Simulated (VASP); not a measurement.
Crystal: KI.

```
K I
1.0
     4.90001    0.00000    0.00000
    -2.45001    4.24353    0.00000
     0.00000    0.00000    8.58999
K I
2 2
Direct
  0.00000 0.00000 0.00000
  0.00000 0.00000 0.50000
  0.33333 0.66667 0.25000
  0.66667 0.33333 0.75000
```

Base run:

* Program: VASP 6.6.1
* Functional: PBE
* Potentials or basis: VASP PAW PBE potentials, release 64 (K_sv, I)
* Cutoff: 500 eV
* k mesh: 6 × 6 × 2
* Occupations: gaussian, width 0.01 eV
* Spin: no spin polarisation

Its results: band gap on the k mesh 3.85 eV; pressure 0.5 GPa.

Task: The run is repeated on the same cell with these changes: functional from PBE to PBEsol. What comes out?

Result: Band gap on the k mesh 3.71 eV; pressure -0.4 GPa.

PBEsol binds more tightly than PBE, so the same cell stands under less pressure.

Caveats: spin-orbit coupling is left out, which moves the levels of the heavy elements; the PAW data sets were made with another functional, which shifts forces and pressure a little (at least some runs).

Wall-clock times with 4 atoms in the input: PBE single point, 33 s; PBEsol single point, 33 s. They ran on one MPI rank of Intel Xeon Platinum 8488C (Sapphire Rapids). Launch command: `mpirun -np 1 vasp_std > vasp.out`. This isn't a like-for-like benchmark. The hosts were shared with other jobs, which can slow a run.
